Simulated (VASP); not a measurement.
Wanted: the native input for a VASP 6.6.1 run.

- Task: single point
- Functional: PBE
- Potentials or basis: VASP PAW PBE potentials, release 64 (Mn_pv, Hg)
- Cutoff: 520 eV
- k mesh: 10 × 10 × 10
- Occupations: fermi-dirac, width 0.1 eV
- Spin: no spin polarisation
- Dipole correction: no
- Further INCAR settings: ALGO = Normal; EDIFF = 1e-06; NBANDS = 20

The structure of MnHg lies in POSCAR:

```
MnHg
1.0
    3.3150000000      0.0000000000      0.0000000000
    0.0000000000      3.3150000000      0.0000000000
    0.0000000000      0.0000000000      3.3150000000
Mn Hg
1 1
Direct
    0.5000000000      0.5000000000      0.5000000000
    0.0000000000      0.0000000000      0.0000000000
```

These files were run (other wordings do the same):

INCAR

```
SYSTEM = MnHg
PREC = Accurate
ENCUT = 520
EDIFF = 1E-6
ISMEAR = -1
SIGMA = 0.1
LREAL = .False.
LASPH = .True.
NELM = 80
ALGO = Normal
ISIF = 2
LWAVE = .False.
LCHARG = .False.
GGA = PE
NBANDS = 20
```

KPOINTS

```
Automatic mesh
0
Gamma
  10 10 10
  0 0 0
```

Potentials or basis: VASP PAW PBE potentials, release 64 (Mn_pv, Hg).

Run with:

```bash
$ cat potpaw_PBE.64/Mn_pv/POTCAR potpaw_PBE.64/Hg/POTCAR > POTCAR
$ mpirun -np 1 vasp_std > vasp.out
```

Results of the run:

```
Pressure               : -13.8 GPa
Band gap on the k mesh : zero (an odd number of electrons rules out a gap without spin polarisation)
```

Caveat: the cell stands under tension; spin-orbit coupling is left out, which moves the levels of the heavy elements; the run has no spin polarisation.

It took 62 s on 1 thread of Intel Xeon 8259CL, with other jobs on the host, peak memory 0.19 GiB.
